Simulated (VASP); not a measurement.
# GeSe2 in VASP: further runs

The runs below take GeSe2 through single point, with PBE, r2SCAN.

Program: VASP 6.6.1. These are calculated values, not measurements. Logs are shortened: lines on timing, memory, paths and dates and some standing lists are left out, and cuts for length are marked.

## 1. The cell of the first run

The cell holds a slab with vacuum, 3 atoms: a = 3.605 Å, b = 3.605 Å, c = 29.607 Å, α = 90.00°, β = 90.00°, γ = 120.00°.

## 2. Single point, PBE

Contents of INCAR:

```
SYSTEM = GeSe2
PREC = Accurate ; ENCUT = 410
EDIFF = 1E-6 ; ISMEAR = -1
SIGMA = 0.02 ; LREAL = .FALSE.
LASPH = .TRUE. ; NELM = 120
ALGO = Normal ; ISIF = 2
LWAVE = .FALSE. ; LCHARG = .TRUE.
LDIPOL = .TRUE. ; IDIPOL = 3
DIPOL = 0.5 0.5 0.304 ; GGA = PE
LELF = .TRUE. ; LVHAR = .TRUE.
LVACPOTAV = .TRUE. ; NBANDS = 20
GGA_COMPAT = .FALSE. ; NELMDL = -8
```

Contents of KPOINTS:

```
Automatic mesh
0
G
  12 12 1
  0 0 0
```

Contents of POSCAR:

```
GeSe2
1.0
    3.6054996844      0.0000000000      0.0000000000
   -1.8027498422      3.1224543200      0.0000000000
    0.0000000000      0.0000000000     29.6069233864
Ge Se
1 2
Direct
    0.0000000000      0.0000000000      0.3039829530
    0.3333333333      0.6666666667      0.3542344482
    0.6666666667      0.3333333333      0.2537314578
```

Potentials or basis: VASP PAW PBE potentials, release 64 (Ge_d, Se).

Launch:

```sh
cat potpaw_PBE.64/Ge_d/POTCAR potpaw_PBE.64/Se/POTCAR > POTCAR
mpirun -np 1 vasp_std > vasp.out
```

OUTCAR:

```text
SYSTEM = GeSe2
   PREC = Accurate
   ENCUT = 410
   EDIFF = 1E-6
   ISMEAR = -1
   LREAL = .FALSE.
   LASPH = .TRUE.
   NELM = 120
   ISIF = 2
   GGA = PE
   NELMDL = -8

 ion  position               nearest neighbor table
   1  0.000  0.000  0.304-   2 2.56   3 2.56   2 2.56   3 2.56   3 2.56   2 2.56
   2  0.333  0.667  0.354-   1 2.56   1 2.56   1 2.56
   3  0.667  0.333  0.254-   1 2.56   1 2.56   1 2.56

  LATTYP: Found a hexagonal cell.
 ALAT       =     3.6054996844
 C/A-ratio  =     8.2116006041

  Lattice vectors:

 A1 = (   3.6054996844,   0.0000000000,   0.0000000000)
 A2 = (  -1.8027498422,   3.1224543200,   0.0000000000)
 A3 = (   0.0000000000,   0.0000000000,  29.6069233864)

Analysis of symmetry for initial positions (statically):
=====================================================================
 Subroutine PRICEL returns:
 Original cell was already a primitive cell.

 Routine SETGRP: Setting up the symmetry group for a
 hexagonal supercell.

 Subroutine GETGRP returns: Found 12 space group operations
 (whereof  6 operations were pure point group operations)
 out of a pool of 24 trial point group operations.

The static configuration has the point symmetry C_3v.
 The point group associated with its full space group is D_3d.

Analysis of symmetry for dynamics (positions and initial velocities):
=====================================================================
 Subroutine PRICEL returns:
 Original cell was already a primitive cell.

 Routine SETGRP: Setting up the symmetry group for a
 hexagonal supercell.

 Subroutine GETGRP returns: Found 12 space group operations
 (whereof  6 operations were pure point group operations)
 out of a pool of 24 trial point group operations.

The dynamic configuration has the point symmetry C_3v.
 The point group associated with its full space group is D_3d.

 Subroutine INISYM returns: Found 12 space group operations
 (whereof  6 operations are pure point group operations),
 and found     1 'primitive' translations

----------------------------------------------------------------------------------------

                                     Primitive cell

  volume of cell :     333.3150

  direct lattice vectors                    reciprocal lattice vectors
     3.605499684  0.000000000  0.000000000     0.277354067  0.160130445  0.000000000
    -1.802749842  3.122454320  0.000000000     0.000000000  0.320260890  0.000000000
     0.000000000  0.000000000 29.606923386     0.000000000  0.000000000  0.033775884

  length of vectors
[... 82 lines left out ...]
   IBRION =     -1    ionic relax: 0-MD 1-quasi-New 2-CG
   NFREE  =      0    steps in history (QN), initial steepest desc. (CG)
   ISIF   =      2    stress and relaxation
   ISYM   =      2    0-nonsym 1-usesym 2-fastsym
   POTIM  = 0.5000    time-step for ionic-motion
   TEBEG  =    0.0;   TEEND  =   0.0 temperature during run
   PSTRESS=    0.0 pullay stress
   NELECT =      26.0000    total number of electrons
   NUPDOWN=      -1.0000    fix difference up-down
   EMIN   =  10.00;   EMAX   =-10.00  energy-range for DOS
   EFERMI =   0.00;   METHOD = LEGACY
   ISMEAR =    -1;   SIGMA  =   0.02  broadening in eV -4-tet -1-fermi 0-gaus
   EFERMI_NEDOS =   21; number of points for ismear=-14 and -15
   IALGO  =     38    algorithm
   IMIX   =      4    mixing-type and parameters
     AMIX     =   0.40;   BMIX     =  1.00
     AMIX_MAG =   1.60;   BMIX_MAG =  1.00
  volume/ion in A,a.u.               =     111.10       749.77
  Fermi-wavevector in a.u.,A,eV,Ry     =   0.699489  1.321843  6.657128  0.489285
  Thomas-Fermi vector in A             =   1.783382
   LORBIT       =      0    0 simple, 1 ext, 2 COOP (PROOUT), +10 PAW based schemes
   GGA     = PE    functional components
   LHFCALC =     F    Hartree Fock is set to
   AEXX    =    0.0000 exact exchange contribution
   IVDW    =     0    specifies the selected vdW correction
   LEPSILON=     F    determine dielectric tensor
   LRPA    =     F    only Hartree local field effects (RPA)
 non-spin polarized calculation
  energy-cutoff  :      410.00
  volume of cell :      333.31
 maximum number of plane-waves:      6336
 NGX is ok and might be reduce to    24
   NGX = 11   NGY = 11   NGZ = 97

 dipolmoment           0.000000      0.000000     -0.000004 electrons x Angstroem

 number of electron      26.0000040 magnetization

 dipolmoment           0.000000      0.000000      0.000002 electrons x Angstroem

 Free energy of the ion-electron system (eV)
  ---------------------------------------------------
  ext. energy  EPLUGINS =         0.00000000
  ---------------------------------------------------
  free energy    TOTEN  =       -11.87561071 eV

  energy without entropy =      -11.87364787  energy(sigma->0) =      -11.87462929

 E-fermi :  -3.6993     XC(G=0):  -2.3653

 val. band max:       -3.7101271129   @ k =   0.5000   0.0000   0.0000
 cond. band min:      -3.5600991504   @ k =   0.4167  -0.0000   0.0000
 fundamental gap:      0.1500279625
 Fermi energy:        -3.6993023466

 k-point     1 :       0.0000    0.0000    0.0000
  band No.  band energies     occupation
      1     -28.4682      2.00000
      2     -28.4681      2.00000
      3     -28.4431      2.00000
      4     -28.4431      2.00000
      5     -28.4423      2.00000
      6     -18.4210      2.00000
[... 426 lines left out ...]
     19       5.3790      0.00000
     20       5.3790      0.00000

------------------------ aborting loop because EDIFF is reached ----------------------------------------

  FORCE on cell =-STRESS in cart. coord.  units (eV):
  Direction    XX          YY          ZZ          XY          YZ          ZX
  --------------------------------------------------------------------------------------
  -------------------------------------------------------------------------------------
  Total        0.7453450      0.7453450      1.0696706      0.0000000      0.0000000      0.0000000
  in kB        3.5827220      3.5827220      5.1416888      0.0000000      0.0000000      0.0000000
  external PRESSURE =       4.1023776 kB  Pullay stress =       0.0000000 kB

 VOLUME and BASIS-vectors are now :
 -----------------------------------------------------------------------------
  energy-cutoff  :      410.00
  volume of cell :      333.31
      direct lattice vectors                 reciprocal lattice vectors
     3.605499684  0.000000000  0.000000000     0.277354067  0.160130445  0.000000000
    -1.802749842  3.122454320  0.000000000     0.000000000  0.320260890  0.000000000
     0.000000000  0.000000000 29.606923386     0.000000000  0.000000000  0.033775884

 POSITION                                       TOTAL-FORCE (eV/Angst)
 -----------------------------------------------------------------------------------
      0.00000      0.00000      9.00000         0.000000      0.000000     -0.000000
     -0.00000      2.08164     10.48779        -0.000000      0.000000      0.383315
      1.80275      1.04082      7.51221         0.000000     -0.000000     -0.383315
 -----------------------------------------------------------------------------------
    total drift:                                0.000000      0.000001      0.000670

  FREE ENERGIE OF THE ION-ELECTRON SYSTEM (eV)
  ---------------------------------------------------
  free  energy   TOTEN  =       -11.8756107056 eV

  energy  without entropy=      -11.8736478736  energy(sigma->0) =      -11.87462929

 vacuum level on the upper side and lower side of the slab         1.940         1.940
```

OSZICAR:

```text
N       E                     dE             d eps       ncg     rms          rms(c)
DAV:   1     0.169583765894E+03    0.16958E+03   -0.10032E+04   864   0.993E+02
DAV:   2     0.101640429522E+02   -0.15942E+03   -0.15384E+03  1008   0.214E+02
DAV:   3    -0.113398668305E+02   -0.21504E+02   -0.21416E+02  1024   0.969E+01
DAV:   4    -0.120062538842E+02   -0.66639E+00   -0.66531E+00  1076   0.222E+01
[... 15 lines left out ...]
DAV:  20    -0.118756034201E+02   -0.63486E-05   -0.82133E-08   860   0.157E-03    0.696E-04
DAV:  21    -0.118756068444E+02   -0.34242E-05   -0.14148E-07   816   0.194E-03    0.305E-04
DAV:  22    -0.118756085900E+02   -0.17456E-05   -0.14724E-08   832   0.555E-04    0.116E-04
DAV:  23    -0.118756100991E+02   -0.15091E-05   -0.25612E-08   716   0.505E-04    0.173E-04
DAV:  24    -0.118756107056E+02   -0.60648E-06   -0.72681E-09   772   0.417E-04
   1 F= -.11875611E+02 E0= -.11874629E+02  d E =-.196283E-02
```

It took 3.7 min on 1 thread of Intel Xeon (Emerald Rapids), shared host; peak memory 0.36 GiB.

Results:

```
Free energy            : -11.8756 eV
Largest force          : 0.383 eV/Å
Band gap on the k mesh : 0.01 eV (least direct gap 0.50 eV)
```

Forces on the atoms (eV/Å):
```
Ge   0.000  0.000  0.000
Se   0.000  0.000  0.383
Se   0.000  0.000 -0.383
```

Levels at points of the mesh, in eV from the valence-band top:
| k point | band 10 | band 11 | band 12 | band 13 | band 14 | band 15 | band 16 | band 17 |
| --- | --- | --- | --- | --- | --- | --- | --- | --- |
| (0.00, 0.00, 0.00) | -0.62 | -0.62 | -0.16 | -0.16 | 1.25 | 3.18 | 4.14 | 4.14 |
| (0.50, 0.00, 0.00) | -2.79 | -2.78 | -1.06 | -0.48 | 0.01 | 4.04 | 5.24 | 5.41 |

Caveat: the smearing spreads over this small gap; semilocal functionals underestimate gaps, and a narrow one can read as zero.

## 3. Single point, r2SCAN

POSCAR is that of step 2.

Contents of INCAR.step1:

```
ALGO = Normal
DIPOL = 0.5 0.5 0.304
EDIFF = 1E-5
ENCUT = 450
GGA = PE
GGA_COMPAT = False
IDIPOL = 3
ISMEAR = -1
LASPH = True
LCHARG = False
LDIPOL = True
LREAL = False
LWAVE = True
NBANDS = 20
NELM = 120
NELMDL = -8
PREC = Accurate
SIGMA = 0.02
```

Contents of INCAR.step2:

```
ALGO = Normal
DIPOL = 0.5 0.5 0.304
EDIFF = 1E-6
ENCUT = 450
GGA_COMPAT = False
IDIPOL = 3
ISIF = 2
ISMEAR = -1
ISTART = 1
LASPH = True
LCHARG = False
LDIPOL = True
LMIXTAU = True
LREAL = False
LWAVE = False
METAGGA = R2SCAN
NBANDS = 20
NELM = 120
PREC = Accurate
SIGMA = 0.02
```

Contents of KPOINTS:

```
k-points
0
Gamma
  12 12 1
```

Potentials or basis: VASP PAW PBE potentials, release 64 (Ge_d, Se).

Launch:

```sh
cat potpaw_PBE.64/Ge_d/POTCAR potpaw_PBE.64/Se/POTCAR > POTCAR
cp INCAR.step1 INCAR
mpirun -np 1 vasp_std > vasp.out
cp INCAR.step2 INCAR
mpirun -np 1 vasp_std > vasp.out
```

Wall time 14 min (1 thread of Intel Xeon (Emerald Rapids), shared host); peak memory 0.51 GiB.

It converged, with:

| Property | Result |
| --- | --- |
| Free energy | -42.9123 eV |
| Largest force | 0.009 eV/Å |
| Band gap on the k mesh | 0.24 eV (least direct gap 0.73 eV) |

Forces in eV/Å, atoms in the order of the input:
```
Ge   0.000  0.000  0.000
Se   0.000  0.000  0.009
Se   0.000  0.000 -0.009
```

Levels at points of the mesh, in eV from the valence-band top:
| k point | band 9 | band 10 | band 11 | band 12 | band 13 | band 14 | band 15 | band 16 | band 17 | band 18 |
| --- | --- | --- | --- | --- | --- | --- | --- | --- | --- | --- |
| (0.00, 0.00, 0.00) | -1.52 | -0.65 | -0.65 | -0.16 | -0.16 | 1.63 | 3.70 | 4.45 | 4.45 | 5.85 |
| (0.50, 0.00, 0.00) | -5.42 | -2.88 | -2.85 | -1.06 | -0.49 | 0.24 | 4.49 | 5.75 | 5.97 | 5.99 |

Caveat: semilocal functionals underestimate gaps, and a narrow one can read as zero; the PAW data sets were made with another functional, which shifts forces and pressure a little.

The gap in the log of VASP goes by the Fermi energy; the results here count the filled bands.